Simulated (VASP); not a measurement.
Here is a VASP 6.6.1 calculation.

File INCAR:

```
SYSTEM = MnPt3
PREC = Accurate
ENCUT = 500
EDIFF = 1E-6
ISMEAR = -1
SIGMA = 0.1
LREAL = .FALSE.
LASPH = .TRUE.
NELM = 200
ALGO = Normal
ISIF = 2
LWAVE = .FALSE.
LCHARG = .FALSE.
ISPIN = 2
MAGMOM = 5.2 0 0 0
LORBIT = 11
LMAXMIX = 4
GGA = PS
NBANDS = 34
GGA_COMPAT = .FALSE.
```

The input KPOINTS:

```
regular mesh
0
G
  7 7 7
  0 0 0
```

Contents of POSCAR:

```
MnPt3
1.0
    3.9000000000      0.0000000000      0.0000000000
    0.0000000000      3.9000000000      0.0000000000
    0.0000000000      0.0000000000      3.9000000000
Mn Pt
1 3
Direct
    0.0000000000      0.0000000000      0.0000000000
    0.0000000000      0.5000000000      0.5000000000
    0.5000000000      0.0000000000      0.5000000000
    0.5000000000      0.5000000000      0.0000000000
```

Potentials or basis: VASP PAW PBE potentials, release 64 (Mn_pv, Pt).

Command:

```bash
$ cat potpaw_PBE.64/Mn_pv/POTCAR potpaw_PBE.64/Pt/POTCAR > POTCAR
$ mpirun -np 1 vasp_std > vasp.out
```

(1) What does it give for the net moment?

(2) What does it give for the site moments?

(3) What does it give for the pressure?

Results:

(1) 4.16 μB per cell.

(2) Mn +3.71; Pt +0.10 μB.

(3) -5.1 GPa.

Caveat: the cell stands under tension; the PAW data sets were made with another functional, which shifts forces and pressure a little.

Timing: the PBEsol single point behind this (4 atoms in its input) took 1.7 min on one MPI rank of Intel Xeon 8481C. The host was shared, so the time is rough.
